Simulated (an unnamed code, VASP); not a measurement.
**One calculation of SiC, two programs**

File INCAR:

```
SYSTEM = SiC
PREC = Accurate
ENCUT = 600
EDIFF = 1E-6
ISMEAR = 0
SIGMA = 0.1
LREAL = .FALSE.
LASPH = .TRUE.
NELM = 80
ALGO = Normal
ISIF = 3
LWAVE = .FALSE.
LCHARG = .FALSE.
GGA = PE
IBRION = 2
NSW = 90
EDIFFG = -0.04
```

The input KPOINTS:

```
Automatic mesh
0
G
  6 6 6
  0 0 0
```

File POSCAR:

```
SiC
1.0
    1.7996505600     -2.1604774400      0.0000000000
    1.7996505600      2.1604774400      0.0000000000
    0.0000000000      0.0000000000      3.6532837400
Si C
1 1
Direct
    0.5000000000      0.5000000000      0.0000000000
    0.0000000000      0.0000000000      0.5000000000
```

Input for the unnamed code:

```yaml
crystal:
  lattice:
    - [1.79965056, -2.16047744, 0.0]
    - [1.79965056, 2.16047744, 0.0]
    - [0.0, 0.0, 3.65328374]
  atoms:
    - { symbol: Si, position: [0.5, 0.5, 0.0] }
    - { symbol: C, position: [0.0, 0.0, 0.5] }
basis:
  ecutwfc: 420
kpoints:
  mp_grid: { grid: [6, 6, 6] }
hamiltonian:
  xc: pbe
scf:
  occupations: { method: gaussian, width: 0.1 }
  lower_state_search: "off"
output:
  forces: true
  stress: true
  eigenvalues: true
relax:
  adjacent_minimum: "off"
  f_tol: 0.04
  max_steps: 70
  cell: { stress_tol: 0.4 }
```

Alike in both runs: task relaxation of cell and atoms; functional PBE; k mesh 6 × 6 × 6; occupations gaussian, width 0.1 eV; no spin polarisation.

|  | VASP | unnamed code |
| --- | --- | --- |
| version | VASP 6.6.1 | unnamed code |
| potentials or method | VASP PAW PBE potentials, release 64 (Si, C), cutoff 600 eV | scalar-relativistic, plane waves, PAW |
| valence electrons in the cell | 8 | 8 |

|  | VASP | unnamed code | unnamed code less VASP |
| --- | --- | --- | --- |
| gap on the k mesh at the Fermi level, each at its own relaxed structure (eV) | none | none | - |
| relaxed volume (Å³/atom) | 11.61 | 12.01 | +0.408 |
| relaxed length of the cell vector where the two differ most in proportion (Å) | 3.403 | 3.500 | +0.0970 |

A gap of «none» marks a metal or a gap that the smearing closes.

The k mesh is coarse, so the values compare programs but aren't converged. Noted on VASP's run: the volume moved by over 15 %.

Time and hardware:

- unnamed code: 18 s of wall time on 1 thread of an Arm Neoverse V2, started by `dft run input.yaml --threads 1 --pin off --max-ram 2560MiB --backend cpu --events-out ev --progress --plain --runs-dir out`.

Each time is that of a single run on a shared host, so it is rough. The unnamed code's time covers its whole relaxation, of 22 steps. The unnamed code was a development build. These times show the scale of the cost.
